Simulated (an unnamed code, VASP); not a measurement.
**Two plane-wave programs on HgTe**

```
Hg Te
1.0
     2.80581   -3.56175    0.00000
     2.80581    3.56175    0.00000
     0.00000    0.00000    5.85469
Hg Te
2 2
Direct
  0.32353 0.67647 0.75000
  0.67647 0.32353 0.25000
  0.77004 0.22996 0.75000
  0.22996 0.77004 0.25000
```

Change from the starting cell: strain -0.0500 x Voigt [1, -1, 0, 0, 0, 0], atoms carried along.

Alike in both runs: task single point; functional r2SCAN; k mesh 12 × 12 × 8; occupations gaussian, width 0.15 eV; no spin polarisation.

|  | VASP | unnamed code |
| --- | --- | --- |
| version | VASP 6.6.1 | unnamed code |
| potentials or method | VASP PAW PBE potentials, release 64 (Hg, Te) | scalar-relativistic, plane waves, PAW |
| plane-wave cutoff (eV) | 520 | 500 |
| valence electrons in the cell | 36 | 72 |

The unnamed code gave:

- gap on the k mesh at the Fermi level (eV): none
- pressure (GPa): 1.9
- traceless stress, the component that is largest in VASP (GPa): 3.64
- rms of the force components (eV/Å): 0.104

Q: Which values does VASP return?

A: gap on the k mesh at the Fermi level (eV): none; pressure (GPa): 2.1; traceless stress, the component that is largest in VASP (GPa): 3.76; rms of the force components (eV/Å): 0.105.

VASP's potentials were made for PBE, not for r2SCAN. Atom by atom the forces differ by 0.004 eV/Å (rms over components). A gap of «none» marks a metal or a gap that the smearing closes. VASP's potentials hold 36 valence electrons a cell and the unnamed code's 72, so a difference there can come from the potentials and not from the codes.

Neither program's run includes spin-orbit coupling.

How long it took:

- unnamed code: 95 s of wall time on 1 thread of an Intel Xeon at 2.7 GHz, started by `dft run input.yaml --threads 1 --pin off --max-ram 2560MiB --backend cpu --events-out ev --progress --plain --runs-dir out`.

Each run was timed once on a host shared with other jobs, which can slow it. A run may also have computed things that aren't shown. The unnamed code was a development build. These times show the scale of the cost.
